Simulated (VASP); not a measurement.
# Fe (Im-3m) in VASP: electric field gradients with PBEsol

Aim: the electric field gradients of Fe with PBEsol.

Program: VASP 6.6.1. These are calculated values, not measurements. Logs are shortened: lines on timing, memory, paths and dates and some standing lists are left out, and cuts for length are marked.

## (1) The cell of the first run

The structure is cubic, space group Im-3m (No. 229). The conventional cell has a = 2.878 Å, b = 2.878 Å, c = 2.878 Å, α = 90.00°, β = 90.00°, γ = 90.00°. Within 3.3 Å of Fe (site symmetry m-3m) lie 14 Fe at 2.49 to 2.88 Å.

## (2) Electric field gradients, PBEsol, collinear spin, ferromagnetic start

File INCAR:

```
SYSTEM = Fe
PREC = Accurate
ENCUT = 520
EDIFF = 1E-8
ISMEAR = -1
SIGMA = 0.05
LREAL = .FALSE.
LASPH = .TRUE.
NELM = 150
ALGO = Normal
ISIF = 2
LWAVE = .FALSE.
LCHARG = .FALSE.
ISPIN = 2
MAGMOM = 3
LORBIT = 11
LMAXMIX = 4
GGA = PS
LEFG = .TRUE.
NBANDS = 14
```

File KPOINTS:

```
regular mesh
0
G
  20 20 20
  0 0 0
```

File POSCAR:

```
Fe
1.0
   -1.4390000000      1.4390000000      1.4390000000
    1.4390000000     -1.4390000000      1.4390000000
    1.4390000000      1.4390000000     -1.4390000000
Fe
1
Direct
    0.0000000000      0.0000000000      0.0000000000
```

Potentials or basis: VASP PAW PBE potentials, release 64 (Fe).

Launch:

```
cat potpaw_PBE.64/Fe/POTCAR > POTCAR
mpirun -np 1 vasp_std > vasp.out
```

OUTCAR:

```text
SYSTEM = Fe
   PREC = Accurate
   ENCUT = 520
   EDIFF = 1E-8
   ISMEAR = -1
   LREAL = .FALSE.
   LASPH = .TRUE.
   NELM = 150
   ISIF = 2
   ISPIN = 2
   LORBIT = 11
   GGA = PS

 ion  position               nearest neighbor table
   1  0.000  0.000  0.000-

  LATTYP: Found a body centered cubic cell.
 ALAT       =     2.8780000000

  Lattice vectors:

 A1 = (  -1.4390000000,   1.4390000000,   1.4390000000)
 A2 = (   1.4390000000,  -1.4390000000,   1.4390000000)
 A3 = (   1.4390000000,   1.4390000000,  -1.4390000000)

Analysis of symmetry for initial positions (statically):
=====================================================================
 Subroutine PRICEL returns:
 Original cell was already a primitive cell.

 Routine SETGRP: Setting up the symmetry group for a
 body centered cubic supercell.

 Subroutine GETGRP returns: Found 48 space group operations
 (whereof 48 operations were pure point group operations)
 out of a pool of 48 trial point group operations.

The static configuration has the point symmetry O_h .

Analysis of symmetry for dynamics (positions and initial velocities):
=====================================================================
 Subroutine PRICEL returns:
 Original cell was already a primitive cell.

 Routine SETGRP: Setting up the symmetry group for a
 body centered cubic supercell.

 Subroutine GETGRP returns: Found 48 space group operations
 (whereof 48 operations were pure point group operations)
 out of a pool of 48 trial point group operations.

The dynamic configuration has the point symmetry O_h .

Analysis of structural, dynamic, and magnetic symmetry:
=====================================================================
 Subroutine PRICEL returns:
 Original cell was already a primitive cell.

 Routine SETGRP: Setting up the symmetry group for a
 body centered cubic supercell.

 Subroutine GETGRP returns: Found 48 space group operations
 (whereof 48 operations were pure point group operations)
 out of a pool of 48 trial point group operations.

The overall configuration has the point symmetry O_h .

 Subroutine INISYM returns: Found 48 space group operations
 (whereof 48 operations are pure point group operations),
 and found     1 'primitive' translations

[... 547 lines left out ...]
      7      18.3129      0.00000
      8      22.7400      0.00000
      9      25.9980      0.00000
     10      29.5452      0.00000
     11      33.6953      0.00000
     12      35.1868      0.00000
     13      40.7989      0.00000
     14      42.7370      0.00000

 [... further k-points ...]

 spin component 2

 k-point     1 :       0.0000    0.0000    0.0000
  band No.  band energies     occupation
      1      -2.8020      1.00000
      2       4.9675      0.97940
      3       4.9676      0.97937
      4       4.9676      0.97937
      5       6.8264      0.00000
      6       6.8265      0.00000
      7      29.5282      0.00000
      8      29.5282      0.00000
      9      29.5282      0.00000
     10      34.7247      0.00000
     11      34.7247      0.00000
     12      37.1995      0.00000
     13      37.1995      0.00000
     14      37.1995      0.00000
[... 379 lines left out ...]
      3       4.4125      1.00000
      4       6.4652      0.00000
      5       6.8988      0.00000
      6       7.0751      0.00000
      7      19.1405      0.00000
      8      23.2383      0.00000
      9      26.6041      0.00000
     10      29.8894      0.00000
     11      34.2612      0.00000
     12      35.5881      0.00000
     13      41.1024      0.00000
     14      43.2405      0.00000

 [... further k-points ...]
[... 5 lines left out ...]
  --------------------------------------------------------------------------------------
  -------------------------------------------------------------------------------------
  Total       -1.2378559     -1.2378559     -1.2378559      0.0000000      0.0000000     -0.0000000
  in kB     -166.3942431   -166.3942431   -166.3942431      0.0000000      0.0000000     -0.0000000
  external PRESSURE =    -166.3942431 kB  Pullay stress =       0.0000000 kB

 VOLUME and BASIS-vectors are now :
 -----------------------------------------------------------------------------
  energy-cutoff  :      520.00
  volume of cell :       11.92
      direct lattice vectors                 reciprocal lattice vectors
    -1.439000000  1.439000000  1.439000000     0.000000000  0.347463516  0.347463516
     1.439000000 -1.439000000  1.439000000     0.347463516  0.000000000  0.347463516
     1.439000000  1.439000000 -1.439000000     0.347463516  0.347463516  0.000000000

 POSITION                                       TOTAL-FORCE (eV/Angst)
 -----------------------------------------------------------------------------------
      0.00000      0.00000      0.00000         0.000000     -0.000000     -0.000000
 -----------------------------------------------------------------------------------
    total drift:                                0.000000     -0.000000      0.000000

  FREE ENERGIE OF THE ION-ELECTRON SYSTEM (eV)
  ---------------------------------------------------
  free  energy   TOTEN  =        -8.8601128629 eV

  energy  without entropy=       -8.8520453730  energy(sigma->0) =       -8.85607912

 Electric field gradients (V/A^2)
---------------------------------------------------------------------
 ion       V_xx      V_yy      V_zz      V_xy      V_xz      V_yz
---------------------------------------------------------------------
   1      -0.000    -0.000     0.000    -0.002    -0.002    -0.002
---------------------------------------------------------------------

 Electric field gradients after diagonalization (V/A^2)
 (convention: |V_zz| > |V_xx| > |V_yy|)
----------------------------------------------------------------------
 ion       V_xx      V_yy      V_zz     asymmetry (V_yy - V_xx)/ V_zz
----------------------------------------------------------------------
   1       0.002     0.002    -0.003       0.000
----------------------------------------------------------------------

           NMR quadrupolar parameters

 Cq : quadrupolar parameter    Cq=e*Q*V_zz/h
 eta: asymmetry parameters     (V_yy - V_xx)/ V_zz
 Q  : nuclear electric quadrupole moment in mb (millibarn)
----------------------------------------------------------------------
 ion       Cq(MHz)       eta       Q (mb)
----------------------------------------------------------------------
   1      -0.000       0.000       1.000
----------------------------------------------------------------------

 total charge

# of ion       s       p       d       tot
------------------------------------------
    1        0.470   0.501   6.206   7.177

 magnetization (x)

# of ion       s       p       d       tot
------------------------------------------
    1       -0.014  -0.050   2.333   2.270
```

OSZICAR:

```text
N       E                     dE             d eps       ncg     rms          rms(c)
DAV:   1     0.213951913289E+02    0.21395E+02   -0.38337E+03 15548   0.697E+02
DAV:   2    -0.901937580025E+01   -0.30415E+02   -0.27756E+02 15686   0.128E+02
DAV:   3    -0.996258089085E+01   -0.94321E+00   -0.93670E+00 17412   0.235E+01
DAV:   4    -0.996574411420E+01   -0.31632E-02   -0.31630E-02 16670   0.122E+00
DAV:   5    -0.996575968327E+01   -0.15569E-04   -0.15569E-04 17442   0.885E-02    0.115E+01
DAV:   6    -0.897302568231E+01    0.99273E+00   -0.12044E+01 17834   0.396E+01    0.623E+00
DAV:   7    -0.887526783035E+01    0.97758E-01   -0.90580E-01 17732   0.104E+01    0.342E+00
DAV:   8    -0.886789254259E+01    0.73753E-02   -0.80475E-03 17070   0.496E-01    0.130E+00
DAV:   9    -0.886019898324E+01    0.76936E-02   -0.73973E-03 19454   0.389E-01    0.331E-01
DAV:  10    -0.886009566484E+01    0.10332E-03   -0.82811E-04 17324   0.320E-01    0.947E-02
DAV:  11    -0.886011102977E+01   -0.15365E-04   -0.20752E-04 16960   0.110E-01    0.408E-02
DAV:  12    -0.886011187776E+01   -0.84799E-06   -0.39777E-06 17582   0.241E-02    0.156E-02
DAV:  13    -0.886011283945E+01   -0.96169E-06   -0.20939E-06 18112   0.839E-03    0.834E-03
DAV:  14    -0.886011281924E+01    0.20209E-07   -0.29982E-07 17072   0.444E-03    0.152E-03
DAV:  15    -0.886011285752E+01   -0.38288E-07   -0.10639E-08 10684   0.762E-04    0.413E-04
DAV:  16    -0.886011286295E+01   -0.54225E-08   -0.10527E-09  7966   0.249E-04
   1 F= -.88601129E+01 E0= -.88560791E+01  d E =-.806749E-02  mag=     2.2728
```

Run time: 61 s. Hardware: 1 thread of AMD EPYC 9R14 (Zen 4), shared host; peak memory 0.15 GiB.

Results:

```yaml
Free_energy: -8.8601 eV
Pressure: -16.6 GPa
Net_moment: 2.27 μB per cell
Site_moments: Fe +2.27 μB
Largest_electric_field_gradient_by_atom: under 0.05 V/Å² on every atom
Valence_electrons_inside_the_program's_atomic_spheres: Fe 7.18
```

Levels at points of the mesh, in eV from the Fermi level:
Spin up:
| k point | band 2 | band 3 | band 4 | band 5 | band 6 | band 7 | band 8 | band 9 |
| --- | --- | --- | --- | --- | --- | --- | --- | --- |
| (0.00, 0.00, 0.00) | -2.21 | -2.21 | -2.21 | -1.04 | -1.04 | 24.49 | 24.49 | 24.49 |
| (0.50, 0.00, 0.00) | -3.22 | -0.99 | -0.86 | 0.30 | 0.48 | 6.91 | 17.90 | 19.41 |
| (0.50, 0.50, 0.50) | -4.55 | 0.05 | 0.05 | 0.05 | 9.53 | 9.53 | 9.53 | 15.15 |
Spin down:
```
           k point  band 1  band 2  band 3  band 4  band 5  band 6  band 7
(0.00, 0.00, 0.00)   -7.96   -0.19   -0.19   -0.19    1.67    1.67   24.37
(0.50, 0.00, 0.00)   -3.34   -1.40    0.67    1.55    1.90    2.63    8.35
(0.50, 0.50, 0.50)   -2.72   -2.72    2.35    2.35    2.35    9.89    9.89
```

Caveat: the cell stands under tension; the PAW data sets were made with another functional, which shifts forces and pressure a little.
